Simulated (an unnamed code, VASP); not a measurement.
# Two plane-wave programs on Co2F

Contents of INCAR:

```
ALGO     = Normal         # electronic algorithm
EDIFF    = 1E-6           # SCF threshold, eV
EDIFFG   = -0.04          # ionic threshold
ENCUT    = 600            # plane-wave cutoff, eV
GGA      = PE             # functional
IBRION   = 2              # ionic algorithm
ISIF     = 3              # what is computed and relaxed
ISMEAR   = 0              # smearing method
ISPIN    = 2              # spin polarisation
LASPH    = T              # aspherical terms in the spheres
LCHARG   = F              # write CHGCAR
LMAXMIX  = 4              # l up to which the mixer works
LORBIT   = 11             # projections on sites
LREAL    = F              # projectors in reciprocal space
LWAVE    = F              # write WAVECAR
MAGMOM   = 2.06 2.06 0.11 # initial moments
NELM     = 150            # most SCF steps
NSW      = 90             # ionic steps
PREC     = Accurate       # precision mode
SIGMA    = 0.1            # smearing width, eV
```

KPOINTS

```
k-points
0
Gamma
  6 6 6
```

File POSCAR:

```
Co2F
1.0
    0.0000000000      2.4668971238      2.4668971238
    2.4668971238      0.0000000000      2.4668971238
    2.4668971238      2.4668971238      0.0000000000
Co F
2 1
Direct
    0.2500000000      0.2500000000      0.2500000000
    0.7500000000      0.7500000000      0.7500000000
    0.0000000000      0.0000000000      0.0000000000
```

Input for the unnamed code:

```yaml
crystal:
  lattice:
    - [0.0, 2.4668971238, 2.4668971238]
    - [2.4668971238, 0.0, 2.4668971238]
    - [2.4668971238, 2.4668971238, 0.0]
  atoms:
    - { symbol: Co, position: [0.25, 0.25, 0.25], spin: 2.06 }
    - { symbol: Co, position: [0.75, 0.75, 0.75], spin: 2.06 }
    - { symbol: F, position: [0.0, 0.0, 0.0], spin: 0.11 }
basis:
  ecutwfc: 420
kpoints:
  mp_grid: { grid: [6, 6, 6] }
hamiltonian:
  xc: pbe
scf:
  occupations: { method: gaussian, width: 0.1 }
  lower_state_search: "off"
output:
  forces: true
  stress: true
  eigenvalues: true
  populations: true
magnetization:
  spin_polarized: true
relax:
  adjacent_minimum: "off"
  f_tol: 0.04
  max_steps: 70
  cell: { stress_tol: 0.4 }
```

Alike in both runs: task relaxation of cell and atoms; functional PBE; k mesh 6 × 6 × 6; occupations gaussian, width 0.1 eV; collinear spin.

|  | VASP | unnamed code |
| --- | --- | --- |
| version | VASP 6.6.1 | unnamed code |
| potentials or method | VASP PAW PBE potentials, release 64 (Co, F), cutoff 600 eV | scalar-relativistic, plane waves, PAW |
| valence electrons in the cell | 25 | 41 |

|  | VASP | unnamed code | unnamed code less VASP |
| --- | --- | --- | --- |
| gap on the k mesh at the Fermi level, each at its own relaxed structure (eV) | none | none | - |
| net moment per atom (μB) | 1.38 | 1.41 | +0.025 |
| size of the moment on the site where the two differ most (μB) | 2.06 | 2.06 | +0.005 |
| relaxed volume (Å³/atom) | 12.46 | 12.56 | +0.103 |
| relaxed length of the cell vector where the two differ most in proportion (Å) | 3.753 | 3.764 | +0.0103 |

Site moments also hang on the region over which each program counts them. A gap of «none» marks a metal or a gap that the smearing closes. VASP's potentials hold 25 valence electrons a cell and the unnamed code's 41, so a difference there can come from the potentials and not from the codes.

The k mesh is coarse, so the values compare programs but aren't converged. Noted on VASP's run: the volume moved by over 15 %.

Run times:

- unnamed code: 21 s of wall time on 1 thread of an Arm Neoverse V1, started by `dft run input.yaml --threads 1 --pin off --max-ram 2560MiB --backend cpu --events-out ev --progress --plain --runs-dir out`.

Each time is that of a single run on a host shared with other jobs, which can slow it. The unnamed code's time covers its whole relaxation, of 8 steps. The unnamed code was a development build. These times show the scale of the cost.
